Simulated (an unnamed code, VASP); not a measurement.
**Nb in VASP and in the unnamed code**

Contents of INCAR:

```
SYSTEM = Nb
PREC = Accurate
ENCUT = 520
EDIFF = 1E-6
ISMEAR = -1
SIGMA = 0.1
LREAL = .False.
LASPH = .True.
NELM = 60
ALGO = Normal
ISIF = 2
LWAVE = .False.
LCHARG = .False.
NBANDS = 12
```

File KPOINTS:

```
regular mesh
0
Gamma
  22 22 22
  0 0 0
```

POSCAR

```
Nb
1.0
   -1.6231103134      1.6231103134      1.6231103134
    1.6231103134     -1.6231103134      1.6231103134
    1.6231103134      1.6231103134     -1.6231103134
Nb
1
Direct
    0.0000000000      0.0000000000      0.0000000000
```

Input for the unnamed code:

```yaml
crystal:
  lattice:
    - [-1.6231103134, 1.6231103134, 1.6231103134]
    - [1.6231103134, -1.6231103134, 1.6231103134]
    - [1.6231103134, 1.6231103134, -1.6231103134]
  atoms:
    - { symbol: Nb, position: [0.0, 0.0, 0.0] }
hamiltonian:
  xc: lda
  pseudopotentials:
    kind: paw
    paw:
      Nb: "pseudopotentials/Nb.paw"
basis:
  ecutwfc: 420
  fft_grid_basis: typed
kpoints:
  mp_grid: { grid: [22, 22, 22], shift: [0, 0, 0] }
magnetization:
  spin_polarized: false
scf:
  occupations: { method: fermi_dirac, width: 0.1 }
output:
  stress: true
```

Alike in both runs: task single point; functional LDA; k mesh 22 × 22 × 22; occupations fermi-dirac, width 0.1 eV; no spin polarisation.

|  | VASP | unnamed code |
| --- | --- | --- |
| version | VASP 6.6.1 | unnamed code |
| potentials or method | VASP PAW LDA potentials, release 64 (Nb_sv), cutoff 520 eV | plane waves (420 eV) with PAW, scalar-relativistic |
| valence electrons in the cell | 13 | 13 |

```csv
,VASP,unnamed code,unnamed code less VASP
pressure (GPa),0.3,0.4,+0.15
```

LDA's correlation is that of Perdew and Zunger in VASP and of Perdew and Wang (1992) in the unnamed code.
